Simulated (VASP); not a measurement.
# Sr (P6_3/mmc) in VASP: a series of runs

Sr is run at these levels: PBE; tasks: single point.

All numbers are computed with VASP 6.6.1; they aren't measurements. Logs are shortened: lines on timing, memory, paths and dates and some standing lists are left out, and cuts for length are marked.

## Step 1: The cell of the first run

It takes space group P6_3/mmc (No. 194, hexagonal). The conventional cell has a = 4.272 Å, b = 4.272 Å, c = 6.999 Å, α = 90.00°, β = 90.00°, γ = 120.00°. Sr (site symmetry -6m2) has 12 Sr at 4.27 to 4.28 Å within 5.6 Å.

This isn't the form of Sr at room conditions, which is fcc.

## Step 2: Single point, PBE (55.30 Å³/atom)

INCAR reads:

```
SYSTEM = Sr
PREC = Accurate
ENCUT = 520
EDIFF = 1E-6
ISMEAR = -1
SIGMA = 0.1
LREAL = .False.
LASPH = .True.
NELM = 60
ALGO = Normal
ISIF = 2
LWAVE = .False.
LCHARG = .False.
GGA = PE
NBANDS = 17
```

KPOINTS reads:

```
Automatic mesh
0
Gamma
  10 10 5
  0 0 0
```

POSCAR reads:

```
Sr
1.0
    4.2715452147      0.0000000000      0.0000000000
   -2.1357726073      3.6992666694      0.0000000000
    0.0000000000      0.0000000000      6.9994882487
Sr
2
Direct
    0.3333333333      0.6666666667      0.2500000000
    0.6666666667      0.3333333333      0.7500000000
```

Potentials or basis: VASP PAW PBE potentials, release 64 (Sr_sv).

The run is started by

```sh
$ cat potpaw_PBE.64/Sr_sv/POTCAR > POTCAR
$ mpirun -np 1 vasp_std > vasp.out
```

OUTCAR:

```text
SYSTEM = Sr
   PREC = Accurate
   ENCUT = 520
   EDIFF = 1E-6
   ISMEAR = -1
   LREAL = .False.
   LASPH = .True.
   NELM = 60
   ISIF = 2
   GGA = PE

 ion  position               nearest neighbor table
   1  0.333  0.667  0.250-   2 4.28   2 4.28   2 4.28   2 4.28   2 4.28   2 4.28
   2  0.667  0.333  0.750-   1 4.28   1 4.28   1 4.28   1 4.28   1 4.28   1 4.28

  LATTYP: Found a hexagonal cell.
 ALAT       =     4.2715452147
 C/A-ratio  =     1.6386314312

  Lattice vectors:

 A1 = (   4.2715452147,   0.0000000000,   0.0000000000)
 A2 = (  -2.1357726073,   3.6992666694,   0.0000000000)
 A3 = (   0.0000000000,   0.0000000000,   6.9994882487)

Analysis of symmetry for initial positions (statically):
=====================================================================
 Subroutine PRICEL returns:
 Original cell was already a primitive cell.

 Routine SETGRP: Setting up the symmetry group for a
 hexagonal supercell.

 Subroutine GETGRP returns: Found 24 space group operations
 (whereof 12 operations were pure point group operations)
 out of a pool of 24 trial point group operations.

The static configuration has the point symmetry D_3d.
 The point group associated with its full space group is D_6h.

Analysis of symmetry for dynamics (positions and initial velocities):
=====================================================================
 Subroutine PRICEL returns:
 Original cell was already a primitive cell.

 Routine SETGRP: Setting up the symmetry group for a
 hexagonal supercell.

 Subroutine GETGRP returns: Found 24 space group operations
 (whereof 12 operations were pure point group operations)
 out of a pool of 24 trial point group operations.

The dynamic configuration has the point symmetry D_3d.
 The point group associated with its full space group is D_6h.

 Subroutine INISYM returns: Found 24 space group operations
 (whereof 12 operations are pure point group operations),
 and found     1 'primitive' translations

----------------------------------------------------------------------------------------

                                     Primitive cell

  volume of cell :     110.6030

  direct lattice vectors                    reciprocal lattice vectors
     4.271545215  0.000000000  0.000000000     0.234107319  0.135161924  0.000000000
    -2.135772607  3.699266669  0.000000000     0.000000000  0.270323848  0.000000000
     0.000000000  0.000000000  6.999488249     0.000000000  0.000000000  0.142867588
[... 83 lines left out ...]
   NELM   =     60;   NELMIN=  2; NELMDL= -5     # of ELM steps
   EDIFF  = 0.1E-05   stopping-criterion for ELM
   LREAL  =      F    real-space projection
   EDIFFG = 0.1E-04   stopping-criterion for IOM
   NSW    =      0    number of steps for IOM
   IBRION =     -1    ionic relax: 0-MD 1-quasi-New 2-CG
   NFREE  =      0    steps in history (QN), initial steepest desc. (CG)
   ISIF   =      2    stress and relaxation
   ISYM   =      2    0-nonsym 1-usesym 2-fastsym
   POTIM  = 0.5000    time-step for ionic-motion
   TEBEG  =    0.0;   TEEND  =   0.0 temperature during run
   PSTRESS=    0.0 pullay stress
   NELECT =      20.0000    total number of electrons
   NUPDOWN=      -1.0000    fix difference up-down
   EMIN   =  10.00;   EMAX   =-10.00  energy-range for DOS
   EFERMI =   0.00;   METHOD = LEGACY
   ISMEAR =    -1;   SIGMA  =   0.10  broadening in eV -4-tet -1-fermi 0-gaus
   EFERMI_NEDOS =   21; number of points for ismear=-14 and -15
   IALGO  =     38    algorithm
   IMIX   =      4    mixing-type and parameters
     AMIX     =   0.40;   BMIX     =  1.00
     AMIX_MAG =   1.60;   BMIX_MAG =  1.00
  volume/ion in A,a.u.               =      55.30       373.19
  Fermi-wavevector in a.u.,A,eV,Ry     =   0.925755  1.749422 11.660485  0.857021
  Thomas-Fermi vector in A             =   2.051643
   LORBIT       =      0    0 simple, 1 ext, 2 COOP (PROOUT), +10 PAW based schemes
   GGA     = PE    functional components
   LHFCALC =     F    Hartree Fock is set to
   AEXX    =    0.0000 exact exchange contribution
   IVDW    =     0    specifies the selected vdW correction
   LEPSILON=     F    determine dielectric tensor
   LRPA    =     F    only Hartree local field effects (RPA)
 non-spin polarized calculation
  energy-cutoff  :      520.00
  volume of cell :      110.60
 maximum number of plane-waves:      3005
 NGX is ok and might be reduce to    32

 number of electron      20.0000000 magnetization

 Free energy of the ion-electron system (eV)
  ---------------------------------------------------
  ext. energy  EPLUGINS =         0.00000000
  ---------------------------------------------------
  free energy    TOTEN  =        -3.31328460 eV

  energy without entropy =       -3.22005540  energy(sigma->0) =       -3.26667000

 E-fermi :   1.5519     XC(G=0):  -7.3328

 val. band max:        1.5336666378   @ k =   0.3000   0.3000   0.4000
 cond. band min:       1.5589256383   @ k =   0.3000   0.3000   0.0000
 fundamental gap:      0.0252590005
 Fermi energy:         1.5519361322

 k-point     1 :       0.0000    0.0000    0.0000
  band No.  band energies     occupation
      1     -35.0546      2.00000
      2     -35.0413      2.00000
      3     -17.1314      2.00000
      4     -16.9711      2.00000
      5     -16.9711      2.00000
      6     -16.9452      2.00000
[... 457 lines left out ...]
      4     -17.0952      2.00000
      5     -17.0345      2.00000
      6     -17.0142      2.00000
[... 9 lines left out ...]
     16       5.3814      0.00000
     17       5.6811      0.00000

 [... further k-points ...]

------------------------ aborting loop because EDIFF is reached ----------------------------------------

  FORCE on cell =-STRESS in cart. coord.  units (eV):
  Direction    XX          YY          ZZ          XY          YZ          ZX
  --------------------------------------------------------------------------------------
  -------------------------------------------------------------------------------------
  Total       -0.0034594     -0.0034594      0.0256631     -0.0000000      0.0000000      0.0000000
  in kB       -0.0501127     -0.0501127      0.3717521     -0.0000000      0.0000000      0.0000000
  external PRESSURE =       0.0905089 kB  Pullay stress =       0.0000000 kB

 VOLUME and BASIS-vectors are now :
 -----------------------------------------------------------------------------
  energy-cutoff  :      520.00
  volume of cell :      110.60
      direct lattice vectors                 reciprocal lattice vectors
     4.271545215  0.000000000  0.000000000     0.234107319  0.135161924  0.000000000
    -2.135772607  3.699266669  0.000000000     0.000000000  0.270323848  0.000000000
     0.000000000  0.000000000  6.999488249     0.000000000  0.000000000  0.142867588

 POSITION                                       TOTAL-FORCE (eV/Angst)
 -----------------------------------------------------------------------------------
     -0.00000      2.46618      1.74987        -0.000000      0.000000      0.000000
      2.13577      1.23309      5.24962         0.000000     -0.000000      0.000000
 -----------------------------------------------------------------------------------
    total drift:                               -0.000000      0.000000     -0.000000

  FREE ENERGIE OF THE ION-ELECTRON SYSTEM (eV)
  ---------------------------------------------------
  free  energy   TOTEN  =        -3.3132845953 eV

  energy  without entropy=       -3.2200553985  energy(sigma->0) =       -3.26667000
```

stdout:

```text
POSCAR found type information on POSCAR Sr
 POSCAR found :  1 types and       2 ions
 scaLAPACK will be used
 LDA part: xc-table for (Slater+PW92), standard interpolation
 POSCAR, INCAR and KPOINTS ok, starting setup
 FFT: planning ... GRIDC
 FFT: planning ... GRID_SOFT
 FFT: planning ... GRID
 WAVECAR not read
 entering main loop
```

It took 29 s on 1 thread of AMD EPYC 9R45 (Zen 5), shared host; peak memory 0.22 GiB.

Results:

```yaml
Free_energy: -3.3133 eV
Pressure: 0.0 GPa
Band_gap_on_the_k_mesh: zero (bands 10 and 11 overlap by 0.13 eV)
```

## Step 3: Single point, PBE (57.51 Å³/atom)

This run uses another cell than the first one, of 57.51 Å³/atom.

INCAR reads:

```
SYSTEM = Sr
ALGO     = Normal         ! electronic algorithm
EDIFF    = 1E-6           ! SCF threshold, eV
ENCUT    = 520            ! plane-wave cutoff, eV
GGA      = PE             ! functional
ISIF     = 2              ! what is computed and relaxed
ISMEAR   = -1             ! smearing method
LASPH    = .TRUE.         ! aspherical terms in the spheres
LCHARG   = .FALSE.        ! write CHGCAR
LREAL    = .FALSE.        ! projectors in reciprocal space
LWAVE    = .FALSE.        ! write WAVECAR
NBANDS   = 17             ! bands
NELM     = 60             ! most SCF steps
PREC     = Accurate       ! precision mode
SIGMA    = 0.1            ! smearing width, eV
```

KPOINTS reads:

```
k-points
0
G
  10 10 5
  0 0 0
```

POSCAR reads:

```
Sr
1.0
    4.3277562031      0.0000000000      0.0000000000
   -2.1638781015      3.7479468133      0.0000000000
    0.0000000000      0.0000000000      7.0915973411
Sr
2
Direct
    0.3333333333      0.6666666667      0.2500000000
    0.6666666667      0.3333333333      0.7500000000
```

Potentials or basis: VASP PAW PBE potentials, release 64 (Sr_sv).

The run is started by

```sh
$ cat potpaw_PBE.64/Sr_sv/POTCAR > POTCAR
$ mpirun -np 1 vasp_std > vasp.out
```

Wall time 29 s (1 thread of AMD EPYC 9R45 (Zen 5), shared host); peak memory 0.22 GiB.

Results (log left out):

```
Free energy            : -3.3076 eV
Pressure               : -0.4 GPa
Band gap on the k mesh : zero (bands 10 and 11 overlap by 0.14 eV)
```

Levels at points of the mesh, in eV from the Fermi level:
| k point | band 8 | band 9 | band 10 | band 11 | band 12 | band 13 |
| --- | --- | --- | --- | --- | --- | --- |
| (0.00, 0.00, 0.00) | -18.58 | -3.56 | -1.10 | 0.02 | 2.26 | 2.28 |
| (0.50, 0.00, 0.00) | -18.60 | -1.09 | -0.53 | 0.12 | 0.28 | 1.28 |

## Step 4: Single point, PBE (59.73 Å³/atom)

This run uses another cell than the first one, of 59.73 Å³/atom.

INCAR reads:

```
SYSTEM = Sr
PREC = Accurate ; ENCUT = 520
EDIFF = 1E-7 ; ISMEAR = -1
SIGMA = 0.1 ; LREAL = .False.
LASPH = .True. ; NELM = 80
ALGO = Normal ; ISIF = 2
LWAVE = .False. ; LCHARG = .False.
GGA = PE ; NBANDS = 17
```

KPOINTS reads:

```
regular mesh
0
Gamma
  10 10 5
  0 0 0
```

POSCAR reads:

```
Sr
1.0
    4.3825437434      0.0000000000      0.0000000000
   -2.1912718717      3.7953942150      0.0000000000
    0.0000000000      0.0000000000      7.1813739266
Sr
2
Direct
    0.3333333333      0.6666666667      0.2500000000
    0.6666666667      0.3333333333      0.7500000000
```

The run is started by

```sh
$ cat potpaw_PBE.64/Sr_sv/POTCAR > POTCAR
$ mpirun -np 1 vasp_std > vasp.out
```

Wall time 41 s (1 thread of AMD EPYC 9R45 (Zen 5), shared host); peak memory 0.25 GiB.

Results (log left out):

```
Free energy            : -3.2910 eV
Pressure               : -0.8 GPa
Band gap on the k mesh : zero (bands 10 and 11 overlap by 0.16 eV)
```

Levels at points of the mesh, in eV from the Fermi level:
| k point | band 6 | band 7 | band 8 | band 9 | band 10 | band 11 | band 12 | band 13 | band 14 | band 15 |
| --- | --- | --- | --- | --- | --- | --- | --- | --- | --- | --- |
| (0.00, 0.00, 0.00) | -18.66 | -18.66 | -18.66 | -3.50 | -1.08 | -0.02 | 2.22 | 2.24 | 2.24 | 2.61 |
| (0.50, 0.00, 0.00) | -18.71 | -18.69 | -18.68 | -1.08 | -0.54 | 0.15 | 0.30 | 1.25 | 1.78 | 2.15 |

## Step 5: Single point, PBE (61.94 Å³/atom)

This run uses another cell than the first one, of 61.94 Å³/atom.

INCAR reads:

```
SYSTEM = Sr
PREC = Accurate ; ENCUT = 520
EDIFF = 1E-6 ; ISMEAR = -1
SIGMA = 0.1 ; LREAL = .False.
LASPH = .True. ; NELM = 100
ALGO = Normal ; ISIF = 2
LWAVE = .False. ; LCHARG = .False.
GGA = PE ; NBANDS = 17
```

KPOINTS reads:

```
Automatic mesh
0
Gamma
  10 10 5
  0 0 0
```

POSCAR reads:

```
Sr
1.0
    4.4359946666      0.0000000000      0.0000000000
   -2.2179973333      3.8416840724      0.0000000000
    0.0000000000      0.0000000000      7.2689602895
Sr
2
Direct
    0.3333333333      0.6666666667      0.2500000000
    0.6666666667      0.3333333333      0.7500000000
```

The run is started by

```sh
$ cat potpaw_PBE.64/Sr_sv/POTCAR > POTCAR
$ mpirun -np 1 vasp_std > vasp.out
```

Run time: 38 s. Hardware: 1 thread of AMD EPYC 9R45 (Zen 5), shared host; peak memory 0.25 GiB.

It converged, with:

- Free energy: -3.2650 eV
- Pressure: -1.1 GPa
- Band gap on the k mesh: zero (bands 10 and 11 overlap by 0.18 eV)

Levels at points of the mesh, in eV from the Fermi level:
```
           k point  band 7  band 8  band 9  band 10  band 11  band 12  band 13  band 14
(0.00, 0.00, 0.00)  -18.74  -18.73   -3.44    -1.06    -0.05     2.19     2.20     2.20
(0.50, 0.00, 0.00)  -18.76  -18.76   -1.07    -0.54     0.18     0.31     1.21     1.73
```

## Step 6: Overview

| cell | gap on the mesh (eV) | pressure (GPa) |
| --- | --- | --- |
| a = 4.272, b = 4.272, c = 6.999 Å, angles 90.0, 90.0, 120.0°, 2 atoms | none | 0.0 |
| a = 4.328, b = 4.328, c = 7.092 Å, angles 90.0, 90.0, 120.0°, 2 atoms | none | -0.4 |
| a = 4.383, b = 4.383, c = 7.181 Å, angles 90.0, 90.0, 120.0°, 2 atoms | none | -0.8 |
| a = 4.436, b = 4.436, c = 7.269 Å, angles 90.0, 90.0, 120.0°, 2 atoms | none | -1.1 |

Alike in all rows: task single point; level PBE; potentials or basis VASP PAW PBE potentials, release 64 (Sr_sv); no spin polarisation; k mesh 10 × 10 × 5; cutoff (eV) 520; smearing fermi-dirac 0.1 eV.

Total energies depend on the potentials used, so only differences within one code and one set of settings carry meaning.

The gap in the log of VASP goes by the Fermi energy; the results here count the filled bands.